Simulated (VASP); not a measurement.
# SrGa15O24 (a cell with a defect) in VASP: single point with PBE

Aim: the single point of SrGa15O24 (a cell with a defect) with PBE.

All numbers are computed with VASP 6.6.1; they aren't measurements. Logs are shortened: lines on timing, memory, paths and dates and some standing lists are left out, and cuts for length are marked.

## Step 1: The cell of the first run

The cell holds a defect, 40 atoms: a = 5.399 Å, b = 10.798 Å, c = 10.798 Å, α = 55.86°, β = 55.86°, γ = 55.86°.

## Step 2: Single point, PBE, collinear spin

INCAR

```
PREC = Accurate ; ENCUT = 520
EDIFF = 1E-6 ; ISMEAR = 0
SIGMA = 0.01 ; LREAL = Auto
LASPH = T ; NELM = 200
ALGO = Normal ; ISIF = 2
LWAVE = F ; LCHARG = T
ISPIN = 2 ; MAGMOM = 0.02 0 0 0 0 0 0 0 0 0 0 0 0 0 0 0 0 0 0 0.34 0.01 0.01 0.02 0 0 0 0 0.02 0.01 0.02 0 0 0.09 0 0.01 0 0.01 0.08 0.04 0.32
LORBIT = 11 ; NUPDOWN = 1.0
GGA = PE ; LELF = T
LVHAR = T ; NBANDS = 204
GGA_COMPAT = F
```

KPOINTS

```
Automatic mesh
0
Gamma
  1 1 1
  0.25 0.25 0.25
```

POSCAR

```
SrGa15O24
1.0
    2.5289754500      1.4601046700      4.5413080100
   -5.0579508900      2.9202093400      9.0826160100
    0.0000000000     -5.8404185800      9.0826160400
Sr Ga O
1 15 24
Direct
    0.9185919301      0.4371033859      0.4416910057
    0.6829867996      0.3213868156      0.3233052361
    0.1444409480      0.0771359438      0.0695380279
    0.3586924894      0.1793873805      0.1749804485
    0.8358403574      0.4330013577      0.9345983031
    0.6345571963      0.3176148905      0.8302522036
    0.1497966680      0.0599977454      0.5757653999
    0.3657559629      0.1809051830      0.6824513353
    0.8665575819      0.9282035784      0.4186611114
    0.6272851955      0.8338882352      0.3182160204
    0.1329378110      0.5771164562      0.0686667766
    0.3457131956      0.6819145176      0.1777888890
    0.8551966121      0.9305953889      0.9277310039
    0.6448255333      0.8215259081      0.8241678600
    0.1365410206      0.5728587033      0.5753262763
    0.3527157219      0.6725855119      0.6826688747
    0.7483286655      0.2256912044      0.0244116326
    0.4506367493      0.0237843749      0.3722133530
    0.0649635666      0.3755598416      0.2127792267
    0.3551537918      0.2203870351      0.4841917745
    0.9583509868      0.1239464886      0.2746912593
    0.5413437422      0.4717788274      0.1335959648
    0.7677969701      0.2114893536      0.5331334825
    0.4486862575      0.0269532641      0.8733068717
    0.0372717239      0.3766226225      0.7143781185
    0.2357351027      0.2780307149      0.9723276947
    0.9493097430      0.1243531003      0.7757593840
    0.4799048398      0.4763446959      0.6588296057
    0.7381863014      0.7266901816      0.0245088135
    0.4046471717      0.5229550481      0.3794732801
    0.0575488881      0.8820260770      0.2194429546
    0.2492981136      0.7737748444      0.4705396376
    0.9373811295      0.6682588756      0.2351131105
    0.5508784914      0.9832699558      0.1177034267
    0.7480264707      0.7143985401      0.5216471606
    0.4404164237      0.5265587740      0.8806755244
    0.0505914633      0.8688995502      0.7243038081
    0.2527397158      0.7833179759      0.9606555110
    0.9181415318      0.6287033265      0.7795098624
    0.5612088744      0.9539757388      0.6240058294
```

Potentials or basis: VASP PAW PBE potentials, release 64 (Sr_sv, Ga_d, O).

Started as:

```sh
$ cat potpaw_PBE.64/Sr_sv/POTCAR potpaw_PBE.64/Ga_d/POTCAR potpaw_PBE.64/O/POTCAR > POTCAR
$ mpirun -np 1 vasp_std > vasp.out
```

OUTCAR:

```text
PREC = Accurate
   ENCUT = 520
   EDIFF = 1E-6
   ISMEAR = 0
   LREAL = Auto
   LASPH = T
   NELM = 200
   ISIF = 2
   ISPIN = 2
   LORBIT = 11
   NUPDOWN = 1.0
   GGA = PE

 ion  position               nearest neighbor table
   1  0.919  0.437  0.442-  33 2.24  28 2.25  20 2.25  23 2.49  19 2.50  30 2.74  30 2.87  25 3.00
                            35 3.08  11 3.12   7 3.15  22 3.16   2 3.20   2 3.21   6 3.25  15 3.26
   2  0.683  0.321  0.323-  19 1.96  21 1.96  20 1.98  22 2.01  30 2.04  23 2.07   4 2.85   1 3.20
                             1 3.21
   3  0.144  0.077  0.070-  31 1.93  17 1.96  24 1.97  26 2.03  34 2.08  21 2.09   4 2.86
   4  0.359  0.179  0.175-  19 1.91  17 1.94  18 1.96  34 2.06  21 2.08  26 2.14   2 2.85   3 2.86
                             6 2.89  10 2.90   1 3.95
   5  0.836  0.433  0.935-  39 1.93  22 1.94  26 1.95  36 2.06  17 2.10  25 2.28   6 2.91
   6  0.635  0.318  0.830-  28 1.90  26 1.94  27 1.97  17 2.05  25 2.08  36 2.14   4 2.89   5 2.91
                             1 3.25
   7  0.150  0.060  0.576-  23 1.89  37 1.92  18 1.97  20 2.05  40 2.07  27 2.13   1 3.15
   8  0.366  0.181  0.682-  24 1.89  25 1.91  23 1.92  20 1.96  27 2.18  40 2.37   1 3.42   1 3.98
[... 24 lines left out ...]
  27  0.949  0.124  0.776-  13 1.93   6 1.97   7 2.13   8 2.18   1 3.29
  28  0.480  0.476  0.659-   6 1.90  16 1.95  15 2.00   1 2.25
  29  0.738  0.727  0.025-  12 1.94  11 1.95  14 2.03  13 2.14
  30  0.405  0.523  0.379-  12 1.94  15 1.96   2 2.04   1 2.74   1 2.87
  31  0.058  0.882  0.219-   3 1.93  12 1.96   9 2.02  10 2.18
  32  0.249  0.774  0.471-   9 1.94  10 1.95  15 2.08  16 2.17   1 3.41
  33  0.937  0.668  0.235-  10 1.89  12 2.00  11 2.00   1 2.24
  34  0.551  0.983  0.118-  13 1.93  10 1.95   4 2.06   3 2.08
  35  0.748  0.714  0.522-  16 1.95  15 1.96  10 2.10   9 2.23   1 3.08
  36  0.440  0.527  0.881-  11 1.90  16 1.95   5 2.06   6 2.14
  37  0.051  0.869  0.724-   7 1.92  16 1.93  14 2.05  13 2.15
  38  0.253  0.783  0.961-  14 1.90  13 1.91  11 2.14  12 2.18
  39  0.918  0.629  0.780-  14 1.90   5 1.93  15 2.10  16 2.18
  40  0.561  0.954  0.624-   9 1.95  14 1.95   7 2.07   8 2.37

  LATTYP: Found a base centered monoclinic cell.
 ALAT       =    14.7964817495
 B/A-ratio  =     0.6836693984
 C/A-ratio  =     0.3648959286
 COS(beta)  =    -0.0893299994

  Lattice vectors:

 A1 = (   7.5869263400,  -1.4601046700,  -4.5413080000)
 A2 = (   2.5289754500,   7.3005232500,  -4.5413080300)
 A3 = (   2.5289754500,   1.4601046700,   4.5413080100)

Analysis of symmetry for initial positions (statically):
=====================================================================
 Subroutine PRICEL returns:
 Original cell was already a primitive cell.

 Routine SETGRP: Setting up the symmetry group for a
 base centered monoclinic supercell.

 Subroutine GETGRP returns: Found  1 space group operations
 (whereof  1 operations were pure point group operations)
 out of a pool of  4 trial point group operations.

The static configuration has the point symmetry C_1 .

Analysis of symmetry for dynamics (positions and initial velocities):
=====================================================================
 Subroutine PRICEL returns:
 Original cell was already a primitive cell.

 Routine SETGRP: Setting up the symmetry group for a
 base centered monoclinic supercell.

 Subroutine GETGRP returns: Found  1 space group operations
 (whereof  1 operations were pure point group operations)
 out of a pool of  4 trial point group operations.

The dynamic configuration has the point symmetry C_1 .

Analysis of structural, dynamic, and magnetic symmetry:
=====================================================================
 Subroutine PRICEL returns:
 Original cell was already a primitive cell.

 Routine SETGRP: Setting up the symmetry group for a
 base centered monoclinic supercell.

 Subroutine GETGRP returns: Found  1 space group operations
 (whereof  1 operations were pure point group operations)
 out of a pool of  4 trial point group operations.

The overall configuration has the point symmetry C_1 .

 Subroutine INISYM returns: Found  1 space group operations
 (whereof  1 operations are pure point group operations),
 and found     1 'primitive' translations

----------------------------------------------------------------------------------------

                                     Primitive cell
[... 126 lines left out ...]
   number of dos      NEDOS =    301   number of ions     NIONS =     40
   total plane-waves  NPLWV = 256000
   dimension x,y,z NGX =    40 NGY =   80 NGZ =   80
   dimension x,y,z NGXF=    80 NGYF=  160 NGZF=  160
   ions per type =               1  15  24
   NGX,Y,Z   is equivalent  to a cutoff of  12.32, 12.32, 12.32 a.u.
   NGXF,Y,Z  is equivalent  to a cutoff of  24.63, 24.63, 24.63 a.u.
 SYSTEM =  unknown system
   PREC   = accura    normal or accurate (medium, high low for compatibility)
   ISTART =      0    job   : 0-new  1-cont  2-samecut
   ICHARG =      2    charge: 1-file 2-atom 10-const
   ISPIN  =      2    spin polarized calculation?
   LNONCOLLINEAR =      F non collinear calculations
   LSORBIT =      F    spin-orbit coupling
   LASPH  =      T    aspherical Exc in radial PAW
   ENCUT  =  520.0 eV  38.22 Ry    6.18 a.u.  10.04 20.08 20.08*2*pi/ulx,y,z
   NELM   =    200;   NELMIN=  2; NELMDL= -5     # of ELM steps
   EDIFF  = 0.1E-05   stopping-criterion for ELM
   LREAL  =      T    real-space projection
   EDIFFG = 0.1E-04   stopping-criterion for IOM
   NSW    =      0    number of steps for IOM
   IBRION =     -1    ionic relax: 0-MD 1-quasi-New 2-CG
   NFREE  =      0    steps in history (QN), initial steepest desc. (CG)
   ISIF   =      2    stress and relaxation
   ISYM   =      2    0-nonsym 1-usesym 2-fastsym
   POTIM  = 0.5000    time-step for ionic-motion
   TEBEG  =    0.0;   TEEND  =   0.0 temperature during run
   PSTRESS=    0.0 pullay stress
   NELECT =     349.0000    total number of electrons
   NUPDOWN=       1.0000    fix difference up-down
   EMIN   =  10.00;   EMAX   =-10.00  energy-range for DOS
   EFERMI =   0.00;   METHOD = LEGACY
   ISMEAR =     0;   SIGMA  =   0.01  broadening in eV -4-tet -1-fermi 0-gaus
   EFERMI_NEDOS =   21; number of points for ismear=-14 and -15
   IALGO  =     38    algorithm
   IMIX   =      4    mixing-type and parameters
     AMIX     =   0.40;   BMIX     =  1.00
     AMIX_MAG =   1.60;   BMIX_MAG =  1.00
  volume/ion in A,a.u.               =      10.06        67.90
  Fermi-wavevector in a.u.,A,eV,Ry     =   1.561144  2.950135 33.159731  2.437171
  Thomas-Fermi vector in A             =   2.664253
   LORBIT       =     11    0 simple, 1 ext, 2 COOP (PROOUT), +10 PAW based schemes
   GGA     = PE    functional components
   LHFCALC =     F    Hartree Fock is set to
   AEXX    =    0.0000 exact exchange contribution
   IVDW    =     0    specifies the selected vdW correction
   LEPSILON=     F    determine dielectric tensor
   LRPA    =     F    only Hartree local field effects (RPA)
 spin polarized calculation
 Gauss-broadening in eV      SIGMA  =   0.01
  energy-cutoff  :      520.00
  volume of cell :      402.46
 maximum number of plane-waves:     10836
 NGX is ok and might be reduce to    40
   NGX = 21   NGY = 41   NGZ = 41

 number of electron     348.9999997 magnetization       1.0000001

 Free energy of the ion-electron system (eV)
  ---------------------------------------------------
  ext. energy  EPLUGINS =         0.00000000
  ---------------------------------------------------
  free energy    TOTEN  =      -234.47107847 eV

  energy without entropy =     -234.47107847  energy(sigma->0) =     -234.47107847

 E-fermi :   4.4005     XC(G=0): -11.9792

 val. band max:        4.3243918493   @ k =   0.2500   0.2500   0.2500
 cond. band min:       4.5643479587   @ k =   0.2500   0.2500   0.2500
 fundamental gap:      0.2399561094
 Fermi energy:         4.2863765383

 spin component 1

 k-point     1 :       0.2500    0.2500    0.2500
  band No.  band energies     occupation
      1     -27.0335      1.00000
      2     -14.5805      1.00000
      3     -14.1626      1.00000
      4     -13.8251      1.00000
      5     -13.7664      1.00000
      6     -13.6689      1.00000
[... 178 lines left out ...]
    185      10.9569      0.00000
    186      11.0415      0.00000
 Fermi energy:         4.4004806315

 spin component 2

 k-point     1 :       0.2500    0.2500    0.2500
  band No.  band energies     occupation
      1     -27.0078      1.00000
      2     -14.4790      1.00000
      3     -13.8987      1.00000
      4     -13.7820      1.00000
      5     -13.7443      1.00000
      6     -13.6465      1.00000
[... 178 lines left out ...]
    185      10.9739      0.00000
    186      11.0585      0.00000
 [bands above 186 left out]

------------------------ aborting loop because EDIFF is reached ----------------------------------------

  FORCE on cell =-STRESS in cart. coord.  units (eV):
  Direction    XX          YY          ZZ          XY          YZ          ZX
  --------------------------------------------------------------------------------------
  -------------------------------------------------------------------------------------
  Total       23.2376915     23.5978964     15.6453344      0.8613317     -0.8668341     -0.7238847
  in kB       92.5087401     93.9427077     62.2837328      3.4289426     -3.4508474     -2.8817689
  external PRESSURE =      82.9117269 kB  Pullay stress =       0.0000000 kB

 VOLUME and BASIS-vectors are now :
 -----------------------------------------------------------------------------
  energy-cutoff  :      520.00
  volume of cell :      402.46
      direct lattice vectors                 reciprocal lattice vectors
     2.528975450  1.460104670  4.541308010     0.197708523  0.114147069  0.073400291
    -5.057950890  2.920209340  9.082616010    -0.098854261  0.057073535  0.036700146
     0.000000000 -5.840418580  9.082616040    -0.000000000 -0.114147069  0.036700146

 POSITION                                       TOTAL-FORCE (eV/Angst)
 -----------------------------------------------------------------------------------
      0.11225      0.03801     12.15336        -0.007965      0.001544     -0.004329
      0.10170      0.04751      8.95714         0.008912      0.003779     -0.012678
     -0.02486      0.03002      1.98813        -0.005907     -0.008878     -0.009386
     -0.00021      0.02562      4.84752         0.007428      0.005764      0.020664
     -0.07628     -2.97358     16.21719         0.007945      0.011848      0.013538
     -0.00170     -2.99500     13.30736        -0.001071     -0.011316     -0.004245
[... 32 lines left out ...]
     -0.85799     -1.37614     16.95982         0.007001      0.010880     -0.002972
     -3.40588     -0.03922     16.88082        -0.011205      0.001896      0.014883
 -----------------------------------------------------------------------------------
    total drift:                               -0.012441     -0.027421      0.007804

  FREE ENERGIE OF THE ION-ELECTRON SYSTEM (eV)
  ---------------------------------------------------
  free  energy   TOTEN  =      -234.4710784728 eV

  energy  without entropy=     -234.4710784728  energy(sigma->0) =     -234.47107847

 total charge

# of ion       s       p       d       tot
------------------------------------------
    1        2.027   5.842   0.366   8.235
    2        0.663   0.722  10.246  11.631
    3        0.666   0.722  10.245  11.633
    4        0.672   0.728  10.245  11.645
    5        0.671   0.702  10.220  11.594
    6        0.668   0.726  10.245  11.639
[... 32 lines left out ...]
   39        1.561   3.500   0.000   5.061
   40        1.574   3.422   0.000   4.996
--------------------------------------------------
tot         49.528 100.705 153.997 304.231

 magnetization (x)

# of ion       s       p       d       tot
------------------------------------------
    1       -0.001   0.020   0.008   0.027
    2       -0.002  -0.003   0.000  -0.004
    3       -0.000  -0.000   0.000  -0.000
    4       -0.000  -0.000   0.000  -0.000
    5       -0.000  -0.000   0.001   0.000
    6       -0.000  -0.000   0.000   0.000
[... 32 lines left out ...]
   39        0.000   0.031   0.000   0.032
   40        0.005   0.269   0.000   0.274
--------------------------------------------------
tot         -0.004   0.840   0.024   0.860
```

Run time: 9.6 min. Hardware: 1 thread of Intel Xeon Platinum 8375C at 2.90GHz (Ice Lake), shared host; peak memory 0.8 GiB.

What came out:

- Free energy: -234.4711 eV
- Pressure: 8.3 GPa
- Largest force: 0.078 eV/Å
- Net moment: 1.00 μB per cell
- Site moments: Sr +0.03; Ga -0.00, +0.00, -0.01, +0.01 (each value once); O +0.00, -0.00, +0.30, +0.01, +0.02, +0.08, +0.07, +0.03, +0.27 (each value once) μB
- Valence electrons inside the program's atomic spheres: Sr 8.23; Ga 11.63, 11.64, 11.59, 11.65, 11.68, 11.61, 11.66, 11.62, 11.69 (each value once); O 5.06, 5.08, 5.03, 5.07, 5.04, 5.05, 5.11, 5.10, 5.00 (each value once)

Forces in eV/Å, atoms in the order of the input:
```
Sr  -0.008  0.002 -0.004
Ga   0.009  0.004 -0.013
Ga  -0.006 -0.009 -0.009
Ga   0.007  0.006  0.021
Ga   0.008  0.012  0.014
Ga  -0.001 -0.011 -0.004
Ga  -0.010  0.017 -0.025
Ga   0.021 -0.019 -0.005
Ga   0.001 -0.008  0.000
Ga   0.012  0.015 -0.029
Ga  -0.005 -0.012 -0.010
Ga  -0.003  0.028 -0.002
Ga   0.011 -0.016  0.025
Ga  -0.019 -0.006 -0.004
Ga   0.009  0.010 -0.003
Ga  -0.017 -0.005  0.032
O    0.006 -0.001  0.000
O   -0.020 -0.004  0.011
O    0.000  0.011  0.010
O    0.075 -0.012 -0.016
O   -0.009 -0.006 -0.001
O   -0.003 -0.003  0.003
O   -0.002  0.004  0.003
O    0.008  0.002 -0.002
O   -0.021 -0.006  0.010
O   -0.004  0.006 -0.006
O    0.003  0.009  0.008
O   -0.019 -0.053 -0.020
O    0.001 -0.001  0.003
O    0.006 -0.021  0.010
O    0.000  0.002 -0.005
O    0.004 -0.012  0.006
O   -0.040  0.043 -0.009
O    0.005  0.005 -0.006
O   -0.004  0.011  0.013
O    0.002  0.002 -0.009
O    0.005  0.002  0.000
O    0.004  0.001  0.001
O    0.007  0.011 -0.003
O   -0.011  0.002  0.015
```

Stress tensor (GPa, compression positive):
```
 9.25  0.34 -0.29
 0.34  9.39 -0.35
-0.29 -0.35  6.23
```

Caveat: the k points lie up to 1.17 Å⁻¹ apart, too coarse for converged energies, forces and pressures; the total moment is fixed, so each spin has its own Fermi level and the state may be an excited one.
